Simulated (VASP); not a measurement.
NaH, 2 atoms in the cell. Symmetry: Fm-3m, No. 225, cubic system. The conventional cell has a = 4.795 Å, b = 4.795 Å, c = 4.795 Å, α = 90.00°, β = 90.00°, γ = 90.00°. Na (site symmetry m-3m) has 6 H at 2.40 Å within 3.2 Å. Within 3.2 Å of H (site symmetry m-3m) lie 6 Na at 2.40 Å. 

* Program: VASP 6.6.1
* Task: single point
* Functional: PBE-based screened hybrid with 5 % exact exchange
* Potentials or basis: VASP PAW PBE potentials, release 64 (Na_pv, H)
* Cutoff: 520 eV
* k mesh: 4 × 4 × 4
* Occupations: gaussian, width 0.01 eV
* Spin: no spin polarisation
* Dipole correction: no
* Grid for exact exchange (PRECFOCK): Normal
* Share of exact exchange: 0.05
* Further INCAR settings: ALGO = Normal; EDIFF = 1e-06; NBANDS = 11
* Screening parameter: 0.5 1/Å

Potentials or basis: VASP PAW PBE potentials, release 64 (Na_pv, H).

Run with:

```sh
$ cat potpaw_PBE.64/Na_pv/POTCAR potpaw_PBE.64/H/POTCAR > POTCAR
$ cp INCAR.step1 INCAR
$ mpirun -np 1 vasp_std > vasp.out
$ cp INCAR.step2 INCAR
$ mpirun -np 1 vasp_std > vasp.out
```

Hardware: 1 thread of Intel(R) Xeon(R) Platinum 8488C (Sapphire Rapids), with other jobs on the host.

Task: Estimate the wall time of this run.

Result: It took 22 s on 1 thread of Intel(R) Xeon(R) Platinum 8488C (Sapphire Rapids), with other jobs on the host, peak memory 0.24 GiB. Counts: k points 8.
